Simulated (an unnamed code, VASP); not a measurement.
**Ir in VASP and in the unnamed code**

Contents of INCAR:

```
SYSTEM = Ir
  PREC = Accurate
  ENCUT = 520
  EDIFF = 1E-6
  ISMEAR = 1
  SIGMA = 1.0
  LREAL = .FALSE.
  LASPH = .TRUE.
  NELM = 100
  ALGO = Normal
  ISIF = 2
  LWAVE = .FALSE.
  LCHARG = .FALSE.
  NBANDS = 10
```

The input KPOINTS:

```
regular mesh
0
G
  14 14 14
  0 0 0
```

The input POSCAR:

```
Ir
1.0
    0.0000000000      1.9060927672      1.9060927672
    1.9060927672      0.0000000000      1.9060927672
    1.9060927672      1.9060927672      0.0000000000
Ir
1
Direct
    0.0000000000      0.0000000000      0.0000000000
```

Input for the unnamed code:

```yaml
crystal:
  lattice:
    - [0.0, 1.9060927672, 1.9060927672]
    - [1.9060927672, 0.0, 1.9060927672]
    - [1.9060927672, 1.9060927672, 0.0]
  atoms:
    - { symbol: Ir, position: [0.0, 0.0, 0.0] }
hamiltonian:
  xc: lda
  pseudopotentials:
    kind: paw
    paw:
      Ir: "pseudopotentials/Ir.paw"
basis:
  ecutwfc: 420
  fft_grid_basis: typed
kpoints:
  mp_grid: { grid: [14, 14, 14], shift: [0, 0, 0] }
magnetization:
  spin_polarized: false
scf:
  occupations: { method: cold, width: 1.0 }
  lower_state_search: "off"
output:
  stress: true
```

Alike in both runs: task single point; functional LDA; k mesh 14 × 14 × 14; no spin polarisation.

|  | VASP | unnamed code |
| --- | --- | --- |
| version | VASP 6.6.1 | unnamed code |
| potentials or method | VASP PAW LDA potentials, release 64 (Ir), cutoff 520 eV | plane waves (420 eV) with PAW, scalar-relativistic |
| occupations | methfessel-paxton of order 1, width 1 eV | cold, width 1 eV |
| valence electrons in the cell | 9 | 17 |

|  | VASP | unnamed code | unnamed code less VASP |
| --- | --- | --- | --- |
| pressure (GPa) | 2.5 | -0.5 | -2.95 |

LDA's correlation is that of Perdew and Zunger in VASP and of Perdew and Wang (1992) in the unnamed code. VASP's potentials hold 9 valence electrons a cell and the unnamed code's 17, so a difference there can come from the potentials and not from the codes.

Spin-orbit coupling is off throughout.

Run times:

- unnamed code: 0.59 s of wall time on 2 threads of an Arm Neoverse V2, started by `dft run input.yaml --threads 2 --pin off --max-ram 5120MiB --backend cpu --events-out ev --progress --plain --runs-dir out`.

Each time is that of a single run on a host shared with other jobs, which can slow it. A run may also have computed things that aren't shown. The unnamed code was a development build. These times show the scale of the cost.
